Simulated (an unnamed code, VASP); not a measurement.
# Sr3Pt in VASP and in the unnamed code

```xyz
4
Lattice="5.1424 0.0000 0.0000 0.0000 5.1424 0.0000 0.0000 0.0000 5.1424" Properties=species:S:1:pos:R:3 pbc="T T T"
Sr    2.5712    0.0000    0.0000
Sr    0.0000    2.5712    0.0000
Sr    0.0000    0.0000    2.5712
Pt    2.5712    2.5712    2.5712
```

Alike in both runs: functional PBE; k mesh 8 × 8 × 8; occupations gaussian, width 0.1 eV; no spin polarisation.

The unnamed code relaxed the structure, and its values are those at the end. VASP's run is a single point on that final structure, the one shown.

|  | VASP | unnamed code |
| --- | --- | --- |
| version | VASP 6.6.1 | unnamed code |
| potentials or method | VASP PAW PBE potentials, release 64 (Sr_sv, Pt) | scalar-relativistic, plane waves, PAW |
| plane-wave cutoff (eV) | 520 | 420 |
| valence electrons in the cell | 40 | 48 |

The unnamed code gave:

| Property | Result |
| --- | --- |
| gap on the k mesh at the Fermi level (eV) | none |
| pressure (GPa) | 0.0 |

Problem. Estimate VASP's values.

Solution. gap on the k mesh at the Fermi level (eV): none; pressure (GPa): 0.1.

A gap of «none» marks a metal or a gap that the smearing closes. With one functional, cell and mesh, what is left measures potentials, basis and numerics. VASP's potentials hold 40 valence electrons a cell and the unnamed code's 48, so a difference there can come from the potentials and not from the codes.

Neither program's run includes spin-orbit coupling.

Run times:

- unnamed code: 51 s of wall time on 1 thread of an Arm Neoverse V1, started by `dft run input.yaml --threads 1 --pin off --max-ram 2048MiB --backend cpu --events-out ev --progress --plain --runs-dir out`.

Each run was timed once on a host shared with other jobs, which can slow it. The unnamed code's time covers its whole relaxation, of 5 steps. The unnamed code was a development build. These times show the scale of the cost.
